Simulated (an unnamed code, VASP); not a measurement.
# Two plane-wave programs on Au

File INCAR:

```
ALGO = Normal
EDIFF = 1E-6
EDIFFG = -0.05
ENCUT = 600
GGA = PE
IBRION = 2
ISIF = 3
ISMEAR = 0
LASPH = True
LCHARG = False
LREAL = False
LWAVE = False
NELM = 80
NSW = 100
PREC = Accurate
SIGMA = 0.1
```

File KPOINTS:

```
k-points
0
Gamma
  8 8 8
```

POSCAR

```
Au
1.0
    0.0000000000      2.0350000000      2.0350000000
    2.0350000000      0.0000000000      2.0350000000
    2.0350000000      2.0350000000      0.0000000000
Au
1
Direct
    0.0000000000      0.0000000000      0.0000000000
```

Input for the unnamed code:

```yaml
crystal:
  lattice:
    - [0.0, 2.035, 2.035]
    - [2.035, 0.0, 2.035]
    - [2.035, 2.035, 0.0]
  atoms:
    - { symbol: Au, position: [0.0, 0.0, 0.0] }
basis:
  ecutwfc: 420
kpoints:
  mp_grid: { grid: [8, 8, 8] }
hamiltonian:
  xc: pbe
scf:
  occupations: { method: gaussian, width: 0.1 }
output:
  forces: true
  stress: true
  eigenvalues: true
relax:
  adjacent_minimum: "off"
  f_tol: 0.05
  max_steps: 80
  cell: { stress_tol: 0.5 }
```

Alike in both runs: task relaxation of cell and atoms; functional PBE; k mesh 8 × 8 × 8; occupations gaussian, width 0.1 eV; no spin polarisation.

|  | VASP | unnamed code |
| --- | --- | --- |
| version | VASP 6.6.1 | unnamed code |
| potentials or method | VASP PAW PBE potentials, release 64 (Au) | scalar-relativistic, plane waves, PAW |
| plane-wave cutoff (eV) | 600 | 420 |
| valence electrons in the cell | 11 | 19 |

|  | VASP | unnamed code | unnamed code less VASP |
| --- | --- | --- | --- |
| gap on the k mesh at the Fermi level, each at its own relaxed structure (eV) | none | none | - |
| relaxed volume (Å³/atom) | 18.07 | 18.08 | +0.006 |
| relaxed length of the cell vector where the two differ most in proportion (Å) | 2.946 | 2.946 | +0.0003 |

A gap of «none» marks a metal or a gap that the smearing closes. VASP's potentials hold 11 valence electrons a cell and the unnamed code's 19, so a difference there can come from the potentials and not from the codes.

Spin-orbit coupling is off throughout.

Run times:

|  | unnamed code | VASP |
| --- | --- | --- |
| wall time | 3.2 s | not given |
| run on | 1 thread | 1 core |
| processor | Arm Neoverse V1 | Intel Xeon 8259CL |
| launch command | `dft run input.yaml --threads 1 --pin off --max-ram 3072MiB --backend cpu --events-out ev --progress --plain --runs-dir out` | `mpirun -np 1 vasp_std > vasp.out` |

Each time is that of a single run on a shared host, so it is rough. The unnamed code's time covers its whole relaxation, of 5 steps. The unnamed code was a development build.
